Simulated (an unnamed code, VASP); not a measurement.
# Two plane-wave programs on Ti36H

```xyz
37
Lattice="8.8181 0.0000 0.0000 -4.4090 7.6367 0.0000 0.0000 0.0000 9.2970" Properties=species:S:1:pos:R:3 pbc="T T T"
Ti    0.0094    1.6914    1.1665
Ti    1.4699    0.7762    3.4865
Ti   -0.0169    1.6698    5.8157
Ti    1.4804    0.8404    8.1421
Ti   -1.4681    4.2361    1.1581
Ti   -0.0187    3.4069    3.4885
Ti   -1.4765    4.2308    5.8184
Ti    0.0054    3.3867    8.1378
Ti   -2.9256    6.7639    1.1511
Ti   -1.4637    5.9294    3.4791
Ti   -2.9317    6.7597    5.8287
Ti   -1.4538    5.9247    8.1236
Ti    2.9365    1.7045    1.1738
Ti    4.4254    0.8434    3.4785
Ti    2.9686    1.6707    5.8079
Ti    4.4080    0.8528    8.1513
Ti    1.4738    4.2447    1.1620
Ti    2.9652    3.4233    3.4968
Ti    1.4658    4.3103    5.8198
Ti    2.9354    3.3865    8.1328
Ti   -0.0033    6.7879    1.1717
Ti    1.4720    5.9608    3.4754
Ti    0.0138    6.7964    5.8300
Ti    1.4819    5.9594    8.1535
Ti    5.8851    1.6935    1.1710
Ti    7.3407    0.8523    3.4853
Ti    5.8801    1.6898    5.8351
Ti    7.3510    0.8470    8.1477
Ti    4.4079    4.2356    1.1548
Ti    5.8737    3.3954    3.4716
Ti    4.4250    4.2429    5.8275
Ti    5.8828    3.3930    8.1343
Ti    2.9531    6.7934    1.1831
Ti    4.4246    5.9290    3.4770
Ti    2.9431    6.7904    5.8261
Ti    4.4070    5.9369    8.1341
H     1.4739    2.5402    4.6530
```

Alike in both runs: task single point; functional PBE; k mesh 3 × 3 × 3; occupations methfessel-paxton of order 1, width 0.1 eV; no spin polarisation.

```csv
,VASP,unnamed code
version,VASP 6.6.1,unnamed code
potentials or method,"VASP PAW PBE potentials, release 64 (Ti_sv, H)",plane-wave PAW DFT
plane-wave cutoff (eV),520,420
valence electrons in the cell,433,433
```

```tsv
	VASP	unnamed code	unnamed code less VASP
rms of the force components (eV/Å)	0.024	0.024	0.0000
```

Atom by atom the forces differ by 0.005 eV/Å (rms over components).

Time and hardware:

- unnamed code: 5.2 s of wall time on 1 NVIDIA H100 GPU, with 2 threads of an AMD EPYC 7R13 (Zen 3).

Each time is that of a single run on a host shared with other jobs, which can slow it. A time includes anything else that the run computed. The unnamed code was a development build.
